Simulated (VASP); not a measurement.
# PrBi3H (Pm-3m) in VASP: notebook

The runs below take PrBi3H through single point, with PBE.

Everything below comes from runs of VASP 6.6.1. Logs are shortened: lines on timing, memory, paths and dates and some standing lists are left out, and cuts for length are marked.

**1. The cell of the first run**

The structure is cubic, space group Pm-3m (No. 221). The conventional cell has a = 5.175 Å, b = 5.175 Å, c = 5.175 Å, α = 90.00°, β = 90.00°, γ = 90.00°. Pr (site symmetry m-3m) has 6 Bi at 2.59 Å within 3.4 Å. Within 3.4 Å of Bi (site symmetry 4/mmm) lie 2 Pr at 2.59 Å. Within 4.8 Å of H (site symmetry m-3m) lie 12 Bi at 3.66 Å and 8 Pr at 4.48 Å.

**2. Single point, PBE**

INCAR

```
PREC = Accurate
ENCUT = 520
EDIFF = 1E-6
ISMEAR = 0
SIGMA = 0.1
LREAL = False
LASPH = True
NELM = 100
ALGO = Normal
ISIF = 2
LWAVE = False
LCHARG = False
GGA = PE
NBANDS = 38
```

KPOINTS

```
regular mesh
0
Gamma
  4 4 4
```

POSCAR

```
PrBi3H
1.0
    5.1751031700      0.0000000000      0.0000000000
    0.0000000000      5.1751031700      0.0000000000
    0.0000000000      0.0000000000      5.1751031700
Pr Bi H
1 3 1
Direct
    0.5000000000      0.5000000000      0.5000000000
    0.0000000000      0.5000000000      0.5000000000
    0.5000000000      0.0000000000      0.5000000000
    0.5000000000      0.5000000000      0.0000000000
    0.0000000000      0.0000000000      0.0000000000
```

Potentials or basis: VASP PAW PBE potentials, release 64 (Pr, Bi_d, H).

Launch:

```console
cat potpaw_PBE.64/Pr/POTCAR potpaw_PBE.64/Bi_d/POTCAR potpaw_PBE.64/H/POTCAR > POTCAR
mpirun -np 1 vasp_std > vasp.out
```

OUTCAR:

```text
PREC = Accurate
   ENCUT = 520
   EDIFF = 1E-6
   ISMEAR = 0
   LREAL = False
   LASPH = True
   NELM = 100
   ISIF = 2
   GGA = PE

 ion  position               nearest neighbor table
   1  0.500  0.500  0.500-   2 2.59   3 2.59   4 2.59   4 2.59   3 2.59   2 2.59
   2  0.000  0.500  0.500-   1 2.59   1 2.59   4 3.66   4 3.66   3 3.66   3 3.66   3 3.66   4 3.66
                             4 3.66   3 3.66
   3  0.500  0.000  0.500-   1 2.59   1 2.59   4 3.66   4 3.66   2 3.66   2 3.66   4 3.66   4 3.66
                             2 3.66   2 3.66
   4  0.500  0.500  0.000-   1 2.59   1 2.59   3 3.66   2 3.66   2 3.66   3 3.66   3 3.66   3 3.66
                             2 3.66   2 3.66
   5  0.000  0.000  0.000-

  LATTYP: Found a simple cubic cell.
 ALAT       =     5.1751031700

  Lattice vectors:

 A1 = (   5.1751031700,   0.0000000000,   0.0000000000)
 A2 = (   0.0000000000,   5.1751031700,   0.0000000000)
 A3 = (   0.0000000000,   0.0000000000,   5.1751031700)

Analysis of symmetry for initial positions (statically):
=====================================================================
 Subroutine PRICEL returns:
 Original cell was already a primitive cell.

 Routine SETGRP: Setting up the symmetry group for a
 simple cubic supercell.

 Subroutine GETGRP returns: Found 48 space group operations
 (whereof 48 operations were pure point group operations)
 out of a pool of 48 trial point group operations.

The static configuration has the point symmetry O_h .

Analysis of symmetry for dynamics (positions and initial velocities):
=====================================================================
 Subroutine PRICEL returns:
 Original cell was already a primitive cell.

 Routine SETGRP: Setting up the symmetry group for a
 simple cubic supercell.

 Subroutine GETGRP returns: Found 48 space group operations
 (whereof 48 operations were pure point group operations)
 out of a pool of 48 trial point group operations.

The dynamic configuration has the point symmetry O_h .

 Subroutine INISYM returns: Found 48 space group operations
 (whereof 48 operations are pure point group operations),
 and found     1 'primitive' translations

----------------------------------------------------------------------------------------

                                     Primitive cell

  volume of cell :     138.5980

  direct lattice vectors                    reciprocal lattice vectors
     5.175103170  0.000000000  0.000000000     0.193232863  0.000000000  0.000000000
     0.000000000  5.175103170  0.000000000     0.000000000  0.193232863  0.000000000
     0.000000000  0.000000000  5.175103170     0.000000000  0.000000000  0.193232863

  length of vectors
     5.175103170  5.175103170  5.175103170     0.193232863  0.193232863  0.193232863

  position of ions in fractional coordinates (direct lattice)
     0.500000000  0.500000000  0.500000000
     0.000000000  0.500000000  0.500000000
     0.500000000  0.000000000  0.500000000
     0.500000000  0.500000000  0.000000000
     0.000000000  0.000000000  0.000000000

  ion indices of the primitive-cell ions
   primitive index   ion index
                 1           1
                 2           2
                 3           3
                 4           4
                 5           5

----------------------------------------------------------------------------------------

 KPOINTS: regular mesh

Automatic generation of k-mesh.
 Grid dimensions read from file:
 generate k-points for:    4    4    4

 Generating k-lattice:

  Cartesian coordinates                     Fractional coordinates (reciprocal lattice)
     0.048308216  0.000000000  0.000000000     0.250000000  0.000000000  0.000000000
     0.000000000  0.048308216  0.000000000     0.000000000  0.250000000  0.000000000
     0.000000000  0.000000000  0.048308216     0.000000000  0.000000000  0.250000000

  Length of vectors
     0.048308216  0.048308216  0.048308216

  Shift w.r.t. Gamma in fractional coordinates (k-lattice)
     0.000000000  0.000000000  0.000000000

 Subroutine IBZKPT returns following result:
 ===========================================

 Found     10 irreducible k-points:

 Following reciprocal coordinates:
            Coordinates               Weight
  0.000000  0.000000  0.000000      1.000000
  0.250000  0.000000  0.000000      6.000000
  0.500000  0.000000  0.000000      3.000000
  0.250000  0.250000  0.000000     12.000000
  0.500000  0.250000  0.000000     12.000000
  0.500000  0.500000  0.000000      3.000000
  0.250000  0.250000  0.250000      8.000000
  0.500000  0.250000  0.250000     12.000000
  0.500000  0.500000  0.250000      6.000000
  0.500000  0.500000  0.500000      1.000000
   k-points           NKPTS =     10   k-points in BZ     NKDIM =     10   number of bands    NBANDS=     38
   number of dos      NEDOS =    301   number of ions     NIONS =      5
   total plane-waves  NPLWV =  64000
   dimension x,y,z NGX =    40 NGY =   40 NGZ =   40
   dimension x,y,z NGXF=    80 NGYF=   80 NGZF=   80
   ions per type =               1   3   1
   NGX,Y,Z   is equivalent  to a cutoff of  12.85, 12.85, 12.85 a.u.
   NGXF,Y,Z  is equivalent  to a cutoff of  25.70, 25.70, 25.70 a.u.
 SYSTEM =  unknown system
   PREC   = accura    normal or accurate (medium, high low for compatibility)
   ISTART =      0    job   : 0-new  1-cont  2-samecut
   ICHARG =      2    charge: 1-file 2-atom 10-const
   ISPIN  =      1    spin polarized calculation?
   LNONCOLLINEAR =      F non collinear calculations
   LSORBIT =      F    spin-orbit coupling
   LASPH  =      T    aspherical Exc in radial PAW
   ENCUT  =  520.0 eV  38.22 Ry    6.18 a.u.   9.62  9.62  9.62*2*pi/ulx,y,z
   NELM   =    100;   NELMIN=  2; NELMDL= -5     # of ELM steps
   EDIFF  = 0.1E-05   stopping-criterion for ELM
   LREAL  =      F    real-space projection
   EDIFFG = 0.1E-04   stopping-criterion for IOM
   NSW    =      0    number of steps for IOM
   IBRION =     -1    ionic relax: 0-MD 1-quasi-New 2-CG
   NFREE  =      0    steps in history (QN), initial steepest desc. (CG)
   ISIF   =      2    stress and relaxation
   ISYM   =      2    0-nonsym 1-usesym 2-fastsym
   POTIM  = 0.5000    time-step for ionic-motion
   TEBEG  =    0.0;   TEEND  =   0.0 temperature during run
   PSTRESS=    0.0 pullay stress
   NELECT =      59.0000    total number of electrons
   NUPDOWN=      -1.0000    fix difference up-down
   EMIN   =  10.00;   EMAX   =-10.00  energy-range for DOS
   EFERMI =   0.00;   METHOD = LEGACY
   ISMEAR =     0;   SIGMA  =   0.10  broadening in eV -4-tet -1-fermi 0-gaus
   EFERMI_NEDOS =   21; number of points for ismear=-14 and -15
   IALGO  =     38    algorithm
   IMIX   =      4    mixing-type and parameters
     AMIX     =   0.40;   BMIX     =  1.00
     AMIX_MAG =   1.60;   BMIX_MAG =  1.00
  volume/ion in A,a.u.               =      27.72       187.06
  Fermi-wavevector in a.u.,A,eV,Ry     =   1.231515  2.327227 20.635004  1.516630
  Thomas-Fermi vector in A             =   2.366322
   LORBIT       =      0    0 simple, 1 ext, 2 COOP (PROOUT), +10 PAW based schemes
   GGA     = PE    functional components
   LHFCALC =     F    Hartree Fock is set to
   AEXX    =    0.0000 exact exchange contribution
   IVDW    =     0    specifies the selected vdW correction
   LEPSILON=     F    determine dielectric tensor
   LRPA    =     F    only Hartree local field effects (RPA)
 non-spin polarized calculation
 Gauss-broadening in eV      SIGMA  =   0.10
  energy-cutoff  :      520.00
  volume of cell :      138.60
 maximum number of plane-waves:      3771
 NGX is ok and might be reduce to    40
   NGX = 19   NGY = 19   NGZ = 19

 number of electron      58.9999963 magnetization

 Free energy of the ion-electron system (eV)
  ---------------------------------------------------
  ext. energy  EPLUGINS =         0.00000000
  ---------------------------------------------------
  free energy    TOTEN  =       -11.68604768 eV

  energy without entropy =      -11.62408440  energy(sigma->0) =      -11.65506604

 E-fermi :   5.5713     XC(G=0):  -9.5236

 val. band max:        5.5406129305   @ k =   0.2500   0.2500   0.2500
 cond. band min:       5.5921230846   @ k =   0.2500   0.2500   0.0000
 fundamental gap:      0.0515101541
 Fermi energy:         5.5712944077

 k-point     1 :       0.0000    0.0000    0.0000
  band No.  band energies     occupation
      1     -29.9148      2.00000
      2     -17.2527      2.00000
      3     -17.2527      2.00000
      4     -17.1415      2.00000
      5     -17.1415      2.00000
      6     -17.1415      2.00000
[... 30 lines left out ...]
     37       7.3652      0.00000
     38       7.3652      0.00000

 k-point     2 :       0.2500    0.0000    0.0000
  band No.  band energies     occupation
      1     -29.8973      2.00000
      2     -17.4458      2.00000
      3     -17.2524      2.00000
      4     -17.1402      2.00000
      5     -17.1228      2.00000
      6     -17.1228      2.00000
[... 30 lines left out ...]
     37       7.0903      0.00000
     38       7.8709      0.00000

 k-point     3 :       0.5000    0.0000    0.0000
  band No.  band energies     occupation
      1     -29.8797      2.00000
      2     -17.6618      2.00000
      3     -17.2522      2.00000
      4     -17.1389      2.00000
      5     -17.0793      2.00000
      6     -17.0793      2.00000
[... 30 lines left out ...]
     37       7.1130      0.00000
     38       7.3869      0.00000

 k-point     4 :       0.2500    0.2500    0.0000
  band No.  band energies     occupation
      1     -29.8798      2.00000
      2     -17.4781      2.00000
      3     -17.4273      2.00000
      4     -17.1456      2.00000
      5     -17.1368      2.00000
      6     -17.1090      2.00000
[... 30 lines left out ...]
     37       7.4955      0.00000
     38       7.6017      0.00000
[... 129 lines left out ...]
      4     -17.4308      2.00000
      5     -17.0929      2.00000
      6     -17.0600      2.00000
[... 30 lines left out ...]
     37       7.5880      0.00000
     38       7.8390      0.00000

 k-point     9 :       0.5000    0.5000    0.2500
  band No.  band energies     occupation
      1     -29.8265      2.00000
      2     -17.7031      2.00000
      3     -17.7031      2.00000
      4     -17.4793      2.00000
      5     -17.0668      2.00000
      6     -17.0583      2.00000
[... 30 lines left out ...]
     37       7.6597      0.00000
     38       7.6597      0.00000

 k-point    10 :       0.5000    0.5000    0.5000
  band No.  band energies     occupation
      1     -29.8084      2.00000
      2     -17.7169      2.00000
      3     -17.7169      2.00000
      4     -17.7169      2.00000
      5     -17.0588      2.00000
      6     -17.0588      2.00000
[... 30 lines left out ...]
     37       9.0750      0.00000
     38       9.0750      0.00000

------------------------ aborting loop because EDIFF is reached ----------------------------------------

  FORCE on cell =-STRESS in cart. coord.  units (eV):
  Direction    XX          YY          ZZ          XY          YZ          ZX
  --------------------------------------------------------------------------------------
  -------------------------------------------------------------------------------------
  Total       23.1028649     23.1028649     23.1028649      0.0000000     -0.0000000      0.0000000
  in kB      267.0664816    267.0664816    267.0664816      0.0000000     -0.0000000      0.0000000
  external PRESSURE =     267.0664816 kB  Pullay stress =       0.0000000 kB

 VOLUME and BASIS-vectors are now :
 -----------------------------------------------------------------------------
  energy-cutoff  :      520.00
  volume of cell :      138.60
      direct lattice vectors                 reciprocal lattice vectors
     5.175103170  0.000000000  0.000000000     0.193232863  0.000000000  0.000000000
     0.000000000  5.175103170  0.000000000     0.000000000  0.193232863  0.000000000
     0.000000000  0.000000000  5.175103170     0.000000000  0.000000000  0.193232863

 POSITION                                       TOTAL-FORCE (eV/Angst)
 -----------------------------------------------------------------------------------
      2.58755      2.58755      2.58755         0.000000      0.000000      0.000000
      0.00000      2.58755      2.58755         0.000000      0.000000      0.000000
      2.58755      0.00000      2.58755         0.000000      0.000000      0.000000
      2.58755      2.58755      0.00000         0.000000      0.000000      0.000000
      0.00000      0.00000      0.00000         0.000000      0.000000      0.000000
 -----------------------------------------------------------------------------------
    total drift:                               -0.000000     -0.000000     -0.000000

  FREE ENERGIE OF THE ION-ELECTRON SYSTEM (eV)
  ---------------------------------------------------
  free  energy   TOTEN  =       -11.6860476804 eV

  energy  without entropy=      -11.6240843961  energy(sigma->0) =      -11.65506604
```

Run time: 2.1 min. Hardware: 1 thread of Intel Xeon Platinum 8488C (Sapphire Rapids), shared host; peak memory 0.28 GiB.

Results:

```
Free energy : -11.6860 eV
Pressure    : 26.7 GPa
```

Levels at points of the mesh, in eV from the Fermi level:
| k point | band 27 | band 28 | band 29 | band 30 | band 31 | band 32 |
| --- | --- | --- | --- | --- | --- | --- |
| (0.00, 0.00, 0.00) | -0.43 | -0.43 | -0.43 | 0.14 | 0.14 | 0.14 |
| (0.50, 0.00, 0.00) | -0.85 | -0.85 | -0.81 | 0.16 | 0.16 | 0.34 |
| (0.50, 0.50, 0.00) | -1.71 | -1.09 | -1.09 | -0.20 | 0.16 | 0.42 |
| (0.50, 0.50, 0.50) | -2.27 | -2.27 | -1.05 | 0.46 | 0.46 | 0.46 |

Caveat: spin-orbit coupling is left out, which moves the levels of the heavy elements; without U or exact exchange the f levels are misplaced, which can close gaps and shift moments and volumes.

**3. Single point, PBE**

This run uses another cell than the first one, of 45.08 Å³/atom, 1.626 times its volume.

Changes to INCAR since step 2:

```diff
@@ -2,3 +2,3 @@
 ENCUT = 520
-EDIFF = 1E-6
+EDIFF = 1E-7
 ISMEAR = 0
@@ -7,3 +7,3 @@
 LASPH = True
-NELM = 100
+NELM = 80
 ALGO = Normal
```

KPOINTS

```
Automatic mesh
0
Gamma
  4 4 4
```

Changes to POSCAR since step 2:

```diff
@@ -2,5 +2,5 @@
 1.0
-    5.1751031700      0.0000000000      0.0000000000
-    0.0000000000      5.1751031700      0.0000000000
-    0.0000000000      0.0000000000      5.1751031700
+    6.0859552240      0.0000000000      0.0000000000
+    0.0000000000      6.0859552240      0.0000000000
+    0.0000000000      0.0000000000      6.0859552240
 Pr Bi H
```

Potentials or basis: VASP PAW PBE potentials, release 64 (Pr, Bi_d, H).

Launch:

```console
cat potpaw_PBE.64/Pr/POTCAR potpaw_PBE.64/Bi_d/POTCAR potpaw_PBE.64/H/POTCAR > POTCAR
mpirun -np 1 vasp_std > vasp.out
```

Run time: 3.6 min. Hardware: 1 thread of Intel Xeon Platinum 8488C (Sapphire Rapids), shared host; peak memory 0.35 GiB.

It converged, with:

```yaml
Free_energy: -15.8330 eV
Pressure: -1.3 GPa
```

Levels at points of the mesh, in eV from the Fermi level:
```tsv
k point	band 28	band 29	band 30	band 31	band 32	band 33
(0.00, 0.00, 0.00)	-0.05	-0.05	0.00	0.00	0.00	0.22
(0.50, 0.00, 0.00)	-0.57	-0.17	-0.01	-0.01	0.21	0.22
(0.50, 0.50, 0.00)	-0.36	-0.36	-0.17	-0.02	0.22	0.28
(0.50, 0.50, 0.50)	-1.30	-0.42	0.23	0.27	0.27	0.27
```

Caveat: spin-orbit coupling is left out, which moves the levels of the heavy elements; without U or exact exchange the f levels are misplaced, which can close gaps and shift moments and volumes. Spin polarisation is off, so any magnetic state and its effect on volume and gap are missing.

**4. Single point, PBE**

This run uses another cell than the first one, of 45.58 Å³/atom, 1.644 times its volume.

INCAR

```
SYSTEM = PrBi3H
PREC = Accurate ; ENCUT = 520
EDIFF = 1E-7 ; ISMEAR = 0
SIGMA = 0.1 ; LREAL = .FALSE.
LASPH = .TRUE. ; NELM = 100
ALGO = Normal ; ISIF = 2
LWAVE = .FALSE. ; LCHARG = .FALSE.
GGA = PE ; NBANDS = 38
```

KPOINTS

```
Automatic mesh
0
G
  6 6 6
  0 0 0
```

Changes to POSCAR since step 3:

```diff
@@ -2,5 +2,5 @@
 1.0
-    6.0859552240      0.0000000000      0.0000000000
-    0.0000000000      6.0859552240      0.0000000000
-    0.0000000000      0.0000000000      6.0859552240
+    6.1080525371      0.0000000000      0.0000000000
+    0.0000000000      6.1080525371      0.0000000000
+    0.0000000000      0.0000000000      6.1080525371
 Pr Bi H
```

Launch:

```console
cat potpaw_PBE.64/Pr/POTCAR potpaw_PBE.64/Bi_d/POTCAR potpaw_PBE.64/H/POTCAR > POTCAR
mpirun -np 1 vasp_std > vasp.out
```

It took 5.7 min on 1 thread of Intel Xeon Platinum 8488C (Sapphire Rapids), shared host; peak memory 0.43 GiB.

Results (log left out):

* Free energy: -15.7542 eV
* Pressure: -1.3 GPa

Levels at points of the mesh, in eV from the Fermi level:
```csv
k point,band 25,band 26,band 27,band 28,band 29,band 30,band 31,band 32,band 33,band 34
"(0.00, 0.00, 0.00)",-1.01,-0.40,-0.07,-0.07,-0.07,-0.01,-0.01,-0.01,0.21,1.01
"(0.50, 0.00, 0.00)",-0.63,-0.63,-0.59,-0.59,-0.19,-0.02,-0.02,0.21,0.21,0.35
"(0.50, 0.50, 0.00)",-1.33,-0.55,-0.55,-0.39,-0.39,-0.20,-0.01,0.20,0.27,0.31
"(0.50, 0.50, 0.50)",-1.79,-1.79,-1.32,-1.32,-0.40,0.21,0.27,0.27,0.27,0.36
```

Caveat: spin-orbit coupling is left out, which moves the levels of the heavy elements; without U or exact exchange the f levels are misplaced, which can close gaps and shift moments and volumes. Spin polarisation is off, so any magnetic state and its effect on volume and gap are missing.

**5. Overview**

| cell | k mesh | gap on the mesh (eV) | pressure (GPa) |
| --- | --- | --- | --- |
| a = 5.175 Å, 5 atoms | 4 × 4 × 4 | none | 26.7 |
| a = 6.086 Å, 5 atoms | 4 × 4 × 4 | none | -1.3 |
| a = 6.108 Å, 5 atoms | 6 × 6 × 6 | none | -1.3 |

Alike in all rows: task single point; level PBE; potentials or basis VASP PAW PBE potentials, release 64 (Pr, Bi_d, H); no spin polarisation; cutoff (eV) 520; smearing gaussian 0.1 eV.

Caveats: spin-orbit coupling is left out, which moves the levels of the heavy elements; without U or exact exchange the f levels are misplaced, which can close gaps and shift moments and volumes.

Total energies depend on the potentials used, so only differences within one code and one set of settings carry meaning.
